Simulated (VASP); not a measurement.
# ZnSe (F-43m) in VASP: single point with PBE

Aim: the single point of ZnSe with PBE.

Everything below comes from runs of VASP 6.6.1. Logs are shortened: lines on timing, memory, paths and dates and some standing lists are left out, and cuts for length are marked.

## 1. The cell of the first run

It takes space group F-43m (No. 216, cubic). Conventional cell: a = 5.733 Å, b = 5.733 Å, c = 5.733 Å, α = 90.00°, β = 90.00°, γ = 90.00°. Within 3.3 Å of Zn (site symmetry -43m) lie 4 Se at 2.48 Å. Within 3.3 Å of Se (site symmetry -43m) lie 4 Zn at 2.48 Å.

## 2. Single point, PBE

File INCAR:

```
SYSTEM = ZnSe
  PREC = Accurate
  ENCUT = 500
  EDIFF = 1E-6
  ISMEAR = 0
  SIGMA = 0.02
  LREAL = .FALSE.
  LASPH = .TRUE.
  NELM = 120
  ALGO = Normal
  ISIF = 2
  LWAVE = .FALSE.
  LCHARG = .FALSE.
  GGA = PE
  NBANDS = 16
  GGA_COMPAT = .FALSE.
```

File KPOINTS:

```
Automatic mesh
0
G
  8 8 8
  0 0 0
```

File POSCAR:

```
ZnSe
1.0
    0.0000000000      2.8663176757      2.8663176757
    2.8663176757      0.0000000000      2.8663176757
    2.8663176757      2.8663176757      0.0000000000
Zn Se
1 1
Direct
    0.0000000000      0.0000000000      0.0000000000
    0.2500000000      0.2500000000      0.2500000000
```

Potentials or basis: VASP PAW PBE potentials, release 64 (Zn, Se).

Command:

```console
cat potpaw_PBE.64/Zn/POTCAR potpaw_PBE.64/Se/POTCAR > POTCAR
mpirun -np 1 vasp_std > vasp.out
```

OUTCAR:

```text
SYSTEM = ZnSe
   PREC = Accurate
   ENCUT = 500
   EDIFF = 1E-6
   ISMEAR = 0
   LREAL = .FALSE.
   LASPH = .TRUE.
   NELM = 120
   ISIF = 2
   GGA = PE

 ion  position               nearest neighbor table
   1  0.000  0.000  0.000-   2 2.48   2 2.48   2 2.48   2 2.48
   2  0.250  0.250  0.250-   1 2.48   1 2.48   1 2.48   1 2.48

  LATTYP: Found a face centered cubic cell.
 ALAT       =     5.7326353514

  Lattice vectors:

 A1 = (   0.0000000000,   2.8663176757,   2.8663176757)
 A2 = (   2.8663176757,   0.0000000000,   2.8663176757)
 A3 = (   2.8663176757,   2.8663176757,   0.0000000000)

Analysis of symmetry for initial positions (statically):
=====================================================================
 Subroutine PRICEL returns:
 Original cell was already a primitive cell.

 Routine SETGRP: Setting up the symmetry group for a
 face centered cubic supercell.

 Subroutine GETGRP returns: Found 24 space group operations
 (whereof 24 operations were pure point group operations)
 out of a pool of 48 trial point group operations.

The static configuration has the point symmetry T_d .

Analysis of symmetry for dynamics (positions and initial velocities):
=====================================================================
 Subroutine PRICEL returns:
 Original cell was already a primitive cell.

 Routine SETGRP: Setting up the symmetry group for a
 face centered cubic supercell.

 Subroutine GETGRP returns: Found 24 space group operations
 (whereof 24 operations were pure point group operations)
 out of a pool of 48 trial point group operations.

The dynamic configuration has the point symmetry T_d .

 Subroutine INISYM returns: Found 24 space group operations
 (whereof 24 operations are pure point group operations),
 and found     1 'primitive' translations

----------------------------------------------------------------------------------------

                                     Primitive cell

  volume of cell :      47.0981

  direct lattice vectors                    reciprocal lattice vectors
     0.000000000  2.866317676  2.866317676    -0.174439841  0.174439841  0.174439841
     2.866317676  0.000000000  2.866317676     0.174439841 -0.174439841  0.174439841
     2.866317676  2.866317676  0.000000000     0.174439841  0.174439841 -0.174439841

  length of vectors
     4.053585331  4.053585331  4.053585331     0.302138668  0.302138668  0.302138668

  position of ions in fractional coordinates (direct lattice)
     0.000000000  0.000000000  0.000000000
     0.250000000  0.250000000  0.250000000

  ion indices of the primitive-cell ions
   primitive index   ion index
                 1           1
                 2           2

----------------------------------------------------------------------------------------

 KPOINTS: Automatic mesh

Automatic generation of k-mesh.
 Grid dimensions read from file:
 generate k-points for:    8    8    8

 Generating k-lattice:

  Cartesian coordinates                     Fractional coordinates (reciprocal lattice)
    -0.021804980  0.021804980  0.021804980     0.125000000  0.000000000  0.000000000
     0.021804980 -0.021804980  0.021804980     0.000000000  0.125000000  0.000000000
     0.021804980  0.021804980 -0.021804980     0.000000000  0.000000000  0.125000000

  Length of vectors
     0.037767333  0.037767333  0.037767333

  Shift w.r.t. Gamma in fractional coordinates (k-lattice)
     0.000000000  0.000000000  0.000000000

 Subroutine IBZKPT returns following result:
 ===========================================

 Found     29 irreducible k-points:

 Following reciprocal coordinates:
            Coordinates               Weight
  0.000000  0.000000  0.000000      1.000000
  0.125000  0.000000  0.000000      8.000000
  0.250000  0.000000  0.000000      8.000000
  0.375000  0.000000  0.000000      8.000000
  0.500000  0.000000  0.000000      4.000000
  0.125000  0.125000  0.000000      6.000000
[... 16 lines left out ...]
  0.500000  0.250000  0.125000     48.000000
 -0.375000  0.250000  0.125000     24.000000
 [... further k-points ...]
   k-points           NKPTS =     29   k-points in BZ     NKDIM =     29   number of bands    NBANDS=     16
   number of dos      NEDOS =    301   number of ions     NIONS =      2
   total plane-waves  NPLWV =  27000
   dimension x,y,z NGX =    30 NGY =   30 NGZ =   30
   dimension x,y,z NGXF=    60 NGYF=   60 NGZF=   60
   ions per type =               1   1
   NGX,Y,Z   is equivalent  to a cutoff of  12.30, 12.30, 12.30 a.u.
   NGXF,Y,Z  is equivalent  to a cutoff of  24.61, 24.61, 24.61 a.u.
 SYSTEM =  ZnSe
   PREC   = accura    normal or accurate (medium, high low for compatibility)
   ISTART =      0    job   : 0-new  1-cont  2-samecut
   ICHARG =      2    charge: 1-file 2-atom 10-const
   ISPIN  =      1    spin polarized calculation?
   LNONCOLLINEAR =      F non collinear calculations
   LSORBIT =      F    spin-orbit coupling
   LASPH  =      T    aspherical Exc in radial PAW
   ENCUT  =  500.0 eV  36.75 Ry    6.06 a.u.   7.39  7.39  7.39*2*pi/ulx,y,z
   NELM   =    120;   NELMIN=  2; NELMDL= -5     # of ELM steps
   EDIFF  = 0.1E-05   stopping-criterion for ELM
   LREAL  =      F    real-space projection
   EDIFFG = 0.1E-04   stopping-criterion for IOM
   NSW    =      0    number of steps for IOM
   IBRION =     -1    ionic relax: 0-MD 1-quasi-New 2-CG
   NFREE  =      0    steps in history (QN), initial steepest desc. (CG)
   ISIF   =      2    stress and relaxation
   ISYM   =      2    0-nonsym 1-usesym 2-fastsym
   POTIM  = 0.5000    time-step for ionic-motion
   TEBEG  =    0.0;   TEEND  =   0.0 temperature during run
   PSTRESS=    0.0 pullay stress
   NELECT =      18.0000    total number of electrons
   NUPDOWN=      -1.0000    fix difference up-down
   EMIN   =  10.00;   EMAX   =-10.00  energy-range for DOS
   EFERMI =   0.00;   METHOD = LEGACY
   ISMEAR =     0;   SIGMA  =   0.02  broadening in eV -4-tet -1-fermi 0-gaus
   EFERMI_NEDOS =   21; number of points for ismear=-14 and -15
   IALGO  =     38    algorithm
   IMIX   =      4    mixing-type and parameters
     AMIX     =   0.40;   BMIX     =  1.00
     AMIX_MAG =   1.60;   BMIX_MAG =  1.00
  volume/ion in A,a.u.               =      23.55       158.92
  Fermi-wavevector in a.u.,A,eV,Ry     =   1.188041  2.245072 19.203819  1.411441
  Thomas-Fermi vector in A             =   2.324179
   LORBIT       =      0    0 simple, 1 ext, 2 COOP (PROOUT), +10 PAW based schemes
   GGA     = PE    functional components
   LHFCALC =     F    Hartree Fock is set to
   AEXX    =    0.0000 exact exchange contribution
   IVDW    =     0    specifies the selected vdW correction
   LEPSILON=     F    determine dielectric tensor
   LRPA    =     F    only Hartree local field effects (RPA)
 non-spin polarized calculation
 Gauss-broadening in eV      SIGMA  =   0.02
  energy-cutoff  :      500.00
  volume of cell :       47.10
 maximum number of plane-waves:      1243
 NGX is ok and might be reduce to    30

 number of electron      18.0000017 magnetization

 Free energy of the ion-electron system (eV)
  ---------------------------------------------------
  ext. energy  EPLUGINS =         0.00000000
  ---------------------------------------------------
  free energy    TOTEN  =        -6.03232385 eV

  energy without entropy =       -6.03232385  energy(sigma->0) =       -6.03232385

 E-fermi :   1.4115     XC(G=0):  -9.1662

 val. band max:        1.3256507575   @ k =   0.0000   0.0000   0.0000
 cond. band min:       2.4795676023   @ k =   0.0000   0.0000   0.0000
 fundamental gap:      1.1539168447
 Fermi energy:         1.4114628809

 k-point     1 :       0.0000    0.0000    0.0000
  band No.  band energies     occupation
      1     -11.7198      2.00000
      2      -5.1018      2.00000
      3      -5.1018      2.00000
      4      -5.1018      2.00000
      5      -4.7624      2.00000
      6      -4.7624      2.00000
[... 8 lines left out ...]
     15      12.7142      0.00000
     16      12.7142      0.00000

 k-point     2 :       0.1250    0.0000    0.0000
  band No.  band energies     occupation
      1     -11.6257      2.00000
      2      -5.0930      2.00000
      3      -5.0872      2.00000
      4      -5.0872      2.00000
      5      -4.7636      2.00000
      6      -4.7636      2.00000
[... 8 lines left out ...]
     15      11.9603      0.00000
     16      11.9808      0.00000

 k-point     3 :       0.2500    0.0000    0.0000
  band No.  band energies     occupation
      1     -11.3823      2.00000
      2      -5.0550      2.00000
      3      -5.0550      2.00000
      4      -5.0347      2.00000
      5      -4.7621      2.00000
      6      -4.7621      2.00000
[... 8 lines left out ...]
     15      11.7244      0.00000
     16      11.9825      0.00000

 k-point     4 :       0.3750    0.0000    0.0000
  band No.  band energies     occupation
      1     -11.1107      2.00000
      2      -5.0291      2.00000
      3      -5.0291      2.00000
      4      -4.8481      2.00000
      5      -4.7525      2.00000
      6      -4.7525      2.00000
[... 8 lines left out ...]
     15      12.7923      0.00000
     16      12.7923      0.00000

 k-point     5 :       0.5000    0.0000    0.0000
  band No.  band energies     occupation
      1     -10.9880      2.00000
      2      -5.0207      2.00000
      3      -5.0207      2.00000
      4      -4.7456      2.00000
      5      -4.7456      2.00000
      6      -4.6157      2.00000
[... 8 lines left out ...]
     15      14.2908      0.00000
     16      14.2908      0.00000

 k-point     6 :       0.1250    0.1250    0.0000
  band No.  band energies     occupation
      1     -11.5943      2.00000
      2      -5.1064      2.00000
      3      -5.0740      2.00000
      4      -5.0740      2.00000
      5      -4.7726      2.00000
      6      -4.7559      2.00000
[... 8 lines left out ...]
     15      12.4056      0.00000
     16      12.9315      0.00000

 k-point     7 :       0.2500    0.1250    0.0000
  band No.  band energies     occupation
      1     -11.3999      2.00000
      2      -5.0869      2.00000
      3      -5.0399      2.00000
      4      -5.0346      2.00000
      5      -4.7772      2.00000
      6      -4.7501      2.00000
[... 8 lines left out ...]
     15      12.7970      0.00000
     16      13.3087      0.00000

 k-point     8 :       0.3750    0.1250    0.0000
  band No.  band energies     occupation
      1     -11.1339      2.00000
      2      -5.0387      2.00000
      3      -5.0097      2.00000
      4      -4.9259      2.00000
      5      -4.7585      2.00000
      6      -4.7434      2.00000
[... 8 lines left out ...]
     15      12.9916      0.00000
     16      13.5177      0.00000

 k-point     9 :       0.5000    0.1250    0.0000
  band No.  band energies     occupation
      1     -10.9553      2.00000
      2      -5.0186      2.00000
      3      -4.9992      2.00000
      4      -4.7813      2.00000
      5      -4.7438      2.00000
      6      -4.6290      2.00000
[... 8 lines left out ...]
     15      13.5974      0.00000
     16      14.3079      0.00000
[... 172 lines left out ...]
 k-point    19 :       0.5000    0.3750    0.0000
  band No.  band energies     occupation
      1     -10.7805      2.00000
      2      -5.0366      2.00000
      3      -4.8913      2.00000
      4      -4.8749      2.00000
      5      -4.7260      2.00000
      6      -4.6095      2.00000
[... 8 lines left out ...]
     15      14.8047      0.00000
     16      15.3852      0.00000

 k-point    20 :      -0.3750    0.3750    0.0000
  band No.  band energies     occupation
      1     -10.7590      2.00000
      2      -5.0110      2.00000
      3      -4.9095      2.00000
      4      -4.8297      2.00000
      5      -4.7425      2.00000
      6      -4.5200      2.00000
[... 8 lines left out ...]
     15      13.2362      0.00000
     16      16.3873      0.00000

 k-point    21 :       0.5000    0.5000    0.0000
  band No.  band energies     occupation
      1     -10.7401      2.00000
      2      -5.0531      2.00000
      3      -4.8698      2.00000
      4      -4.8698      2.00000
      5      -4.7182      2.00000
      6      -4.5955      2.00000
[... 8 lines left out ...]
     15      15.1529      0.00000
     16      15.5978      0.00000

 k-point    22 :       0.3750    0.2500    0.1250
  band No.  band energies     occupation
      1     -11.1924      2.00000
      2      -5.0542      2.00000
      3      -5.0066      2.00000
      4      -4.9774      2.00000
      5      -4.7745      2.00000
      6      -4.7396      2.00000
[... 8 lines left out ...]
     15      13.4711      0.00000
     16      14.5855      0.00000

 k-point    23 :       0.5000    0.2500    0.1250
  band No.  band energies     occupation
      1     -10.9662      2.00000
      2      -5.0105      2.00000
      3      -4.9841      2.00000
      4      -4.8553      2.00000
      5      -4.7504      2.00000
      6      -4.6987      2.00000
[... 8 lines left out ...]
     15      13.7631      0.00000
     16      14.8831      0.00000

 k-point    24 :      -0.3750    0.2500    0.1250
  band No.  band energies     occupation
      1     -10.8661      2.00000
      2      -5.0035      2.00000
      3      -4.9714      2.00000
      4      -4.7893      2.00000
      5      -4.7554      2.00000
      6      -4.5688      2.00000
[... 8 lines left out ...]
     15      13.9473      0.00000
     16      14.7382      0.00000

 [... further k-points ...]
[... 5 lines left out ...]
  --------------------------------------------------------------------------------------
  -------------------------------------------------------------------------------------
  Total        0.0620311      0.0620311      0.0620311     -0.0000000     -0.0000000      0.0000000
  in kB        2.1101676      2.1101676      2.1101676     -0.0000000     -0.0000000      0.0000000
  external PRESSURE =       2.1101676 kB  Pullay stress =       0.0000000 kB

 VOLUME and BASIS-vectors are now :
 -----------------------------------------------------------------------------
  energy-cutoff  :      500.00
  volume of cell :       47.10
      direct lattice vectors                 reciprocal lattice vectors
     0.000000000  2.866317676  2.866317676    -0.174439841  0.174439841  0.174439841
     2.866317676  0.000000000  2.866317676     0.174439841 -0.174439841  0.174439841
     2.866317676  2.866317676  0.000000000     0.174439841  0.174439841 -0.174439841

 POSITION                                       TOTAL-FORCE (eV/Angst)
 -----------------------------------------------------------------------------------
      0.00000      0.00000      0.00000        -0.000000     -0.000000     -0.000000
      1.43316      1.43316      1.43316         0.000000      0.000000      0.000000
 -----------------------------------------------------------------------------------
    total drift:                               -0.000000     -0.000000     -0.000001

  FREE ENERGIE OF THE ION-ELECTRON SYSTEM (eV)
  ---------------------------------------------------
  free  energy   TOTEN  =        -6.0323238547 eV

  energy  without entropy=       -6.0323238547  energy(sigma->0) =       -6.03232385
```

Run time: 24 s. Hardware: 1 thread of Intel Xeon 8481C, shared host; peak memory 0.18 GiB.

Results:

```
Free energy            : -6.0323 eV
Pressure               : 0.2 GPa
Band gap on the k mesh : 1.15 eV
```
